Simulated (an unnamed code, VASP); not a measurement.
**Two plane-wave programs on As**

The input INCAR:

```
  PREC = Accurate
  ENCUT = 500
  EDIFF = 1E-6
  ISMEAR = 1
  SIGMA = 1.0
  LREAL = False
  LASPH = True
  NELM = 120
  ALGO = Normal
  ISIF = 2
  LWAVE = False
  LCHARG = False
  GGA = CA
  NBANDS = 12
  GGA_COMPAT = False
```

The input KPOINTS:

```
Automatic mesh
0
Gamma
  10 10 10
```

File POSCAR:

```
As
1.0
    1.8799878575      1.0854114956      3.3276505507
   -1.8799878575      1.0854114956      3.3276505507
    0.0000000000     -2.1708229912      3.3276505507
As
2
Direct
    0.7695128170      0.7695128170      0.7695128170
    0.2304871830      0.2304871830      0.2304871830
```

Input for the unnamed code:

```yaml
crystal:
  lattice:
    - [1.8799878575, 1.0854114956, 3.3276505507]
    - [-1.8799878575, 1.0854114956, 3.3276505507]
    - [0.0, -2.1708229912, 3.3276505507]
  atoms:
    - { symbol: As, position: [0.769512817, 0.769512817, 0.769512817] }
    - { symbol: As, position: [0.230487183, 0.230487183, 0.230487183] }
hamiltonian:
  xc: lda
  pseudopotentials:
    kind: paw
    paw:
      As: "pseudopotentials/As.paw"
basis:
  ecutwfc: 420
  fft_grid_basis: typed
kpoints:
  mp_grid: { grid: [10, 10, 10], shift: [0, 0, 0] }
magnetization:
  spin_polarized: false
scf:
  occupations: { method: methfessel_paxton, width: 1.0 }
  lower_state_search: "off"
output:
  stress: true
```

Alike in both runs: task single point; functional LDA; k mesh 10 × 10 × 10; occupations methfessel-paxton of order 1, width 1 eV; no spin polarisation.

```csv
,VASP,unnamed code
version,VASP 6.6.1,unnamed code
potentials or method,"VASP PAW LDA potentials, release 64 (As), cutoff 500 eV","plane waves (420 eV) with PAW, scalar-relativistic"
valence electrons in the cell,10,30
```

```csv
,VASP,unnamed code,unnamed code less VASP
pressure (GPa),0.2,-0.2,-0.45
"traceless stress, the component that is largest in VASP (GPa)",0.25,0.36,+0.114
```

LDA's correlation is that of Perdew and Zunger in VASP and of Perdew and Wang (1992) in the unnamed code. VASP's potentials hold 10 valence electrons a cell and the unnamed code's 30, so a difference there can come from the potentials and not from the codes.

Run times:

- unnamed code: 2.4 s of wall time on 2 threads of an Arm Neoverse V1, started by `dft run input.yaml --threads 2 --pin off --max-ram 5120MiB --backend cpu --events-out ev --progress --plain --runs-dir out`.

Each run was timed once on a shared host, so it is rough. A time includes anything else that the run computed. The unnamed code was a development build.
